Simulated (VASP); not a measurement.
Set up this calculation in VASP 6.6.1, as the native input.

* Task: single point
* Functional: r2SCAN
* Dispersion: D4
* Potentials or basis: VASP PAW PBE potentials, release 64 (Lu, H)
* Cutoff: 520 eV
* k mesh: 5 × 5 × 5, shifted
* Occupations: methfessel-paxton, width 0.1 eV
* Spin: no spin polarisation
* Dipole correction: no
* Further INCAR settings: ALGO = Normal; EDIFF = 1e-06; NBANDS = 20; ISYM = 0

The system is LuH2.

```
Lu H
1.0
     0.00380    2.48532    2.48532
     2.48532    0.00380    2.48532
     2.48532    2.48532    0.00380
Lu H
1 2
Cartesian
  0.0000 0.0000 0.0000
  1.2425 1.2425 1.2425
  3.7319 3.7319 3.7319
```

One way to write it, as run:

POSCAR

```
LuH2
1.0
    0.0038015915      2.4853171670      2.4853171670
    2.4853171670      0.0038015915      2.4853171670
    2.4853171670      2.4853171670      0.0038015915
Lu H
1 2
Direct
    0.0000000000      0.0000000000      0.0000000000
    0.2497827610      0.2497827610      0.2497827610
    0.7502172390      0.7502172390      0.7502172390
```

INCAR.step1

```
SYSTEM = LuH2
ALGO = Normal ; EDIFF = 1E-4
ENCUT = 520 ; GGA = PE
ISMEAR = 1 ; ISYM = 0
LASPH = .True. ; LCHARG = .False.
LREAL = .False. ; LWAVE = .True.
NBANDS = 20 ; NELM = 80
PREC = Accurate ; SIGMA = 0.1
```

INCAR.step2

```
SYSTEM = LuH2
ALGO = Normal ; EDIFF = 1E-6
ENCUT = 520 ; ISIF = 2
ISMEAR = 1 ; ISTART = 1
ISYM = 0 ; IVDW = 13
LASPH = .True. ; LCHARG = .False.
LMIXTAU = .True. ; LREAL = .False.
LWAVE = .False. ; METAGGA = R2SCAN
NBANDS = 20 ; NELM = 80
PREC = Accurate ; SIGMA = 0.1
VDW_A1 = 0.51559235 ; VDW_A2 = 5.77342911
VDW_S6 = 1.0 ; VDW_S8 = 0.6018749
```

KPOINTS

```
Automatic mesh
0
Gamma
  5 5 5
  0.5 0.5 0.5
```

Potentials or basis: VASP PAW PBE potentials, release 64 (Lu, H).

Run with:

```bash
$ cat potpaw_PBE.64/Lu/POTCAR potpaw_PBE.64/H/POTCAR > POTCAR
$ cp INCAR.step1 INCAR
$ mpirun -np 1 vasp_std > vasp.out
$ cp INCAR.step2 INCAR
$ mpirun -np 1 vasp_std > vasp.out
```

It gave:

- Pressure: 0.6 GPa
- Band gap on the k mesh: zero (an odd number of electrons rules out a gap without spin polarisation)
- Dispersion energy per atom: -0.082 eV

Caveat: the k points lie up to 0.44 Å⁻¹ apart, too coarse for converged energies and pressures of a metal; the PAW data sets were made with another functional, which shifts forces and pressure a little; spin-orbit coupling is left out, which moves the levels of the heavy elements; an odd number of electrons without spin polarisation forces a metal; a magnetic or distorted state may lie lower.

Wall time 73 s on 1 thread of Intel(R) Xeon(R) 6975P-C (Granite Rapids), with other jobs on the host, peak memory 0.2 GiB.
